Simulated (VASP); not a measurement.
Wanted: the native input for a VASP 6.6.1 run.

* Task: single point
* Functional: PBEsol
* Potentials or basis: VASP PAW PBE potentials, release 64 (Si, N)
* Cutoff: 600 eV
* k mesh: 8 × 8 × 8
* Occupations: gaussian, width 0.1 eV
* Spin: collinear spin, ferromagnetic start
* Starting moments: [0.0, 1.0] μB
* Dipole correction: no
* Further INCAR settings: ALGO = Normal; EDIFF = 1e-06; NBANDS = 16

The structure of SiN lies in POSCAR:

```
SiN
1.0
    0.0000000000      1.8088130244      1.8088130244
    1.8088130244      0.0000000000      1.8088130244
    1.8088130244      1.8088130244      0.0000000000
Si N
1 1
Direct
    0.0000000000      0.0000000000      0.0000000000
    0.5000000000      0.5000000000      0.5000000000
```

One way to write it, as run:

INCAR

```
SYSTEM = SiN
PREC     = Accurate       ! precision mode
ENCUT    = 600            ! plane-wave cutoff, eV
EDIFF    = 1E-6           ! SCF threshold, eV
ISMEAR   = 0              ! smearing method
SIGMA    = 0.1            ! smearing width, eV
LREAL    = .False.        ! projectors in reciprocal space
LASPH    = .True.         ! aspherical terms in the spheres
NELM     = 200            ! most SCF steps
ALGO     = Normal         ! electronic algorithm
ISIF     = 2              ! what is computed and relaxed
LWAVE    = .False.        ! write WAVECAR
LCHARG   = .False.        ! write CHGCAR
ISPIN    = 2              ! spin polarisation
MAGMOM   = 0 1            ! initial moments
LORBIT   = 11             ! projections on sites
GGA      = PS             ! functional
NBANDS   = 16             ! bands
GGA_COMPAT= .False.
```

KPOINTS

```
regular mesh
0
Gamma
  8 8 8
  0 0 0
```

Potentials or basis: VASP PAW PBE potentials, release 64 (Si, N).

The run is started by

```console
$ cat potpaw_PBE.64/Si/POTCAR potpaw_PBE.64/N/POTCAR > POTCAR
$ mpirun -np 1 vasp_std > vasp.out
```

Results of the run:

- Pressure: 194.6 GPa
- Net moment: 0.00 μB per cell
- Valence electrons inside the program's atomic spheres: Si 1.82; N 4.06

Caveat: the k points lie up to 0.38 Å⁻¹ apart; the PAW data sets were made with another functional, which shifts forces and pressure a little.

Run time: 14 s on 1 thread of AMD EPYC 7R43 64-Core Processor (Zen 3), with other jobs on the host, peak memory 0.09 GiB.
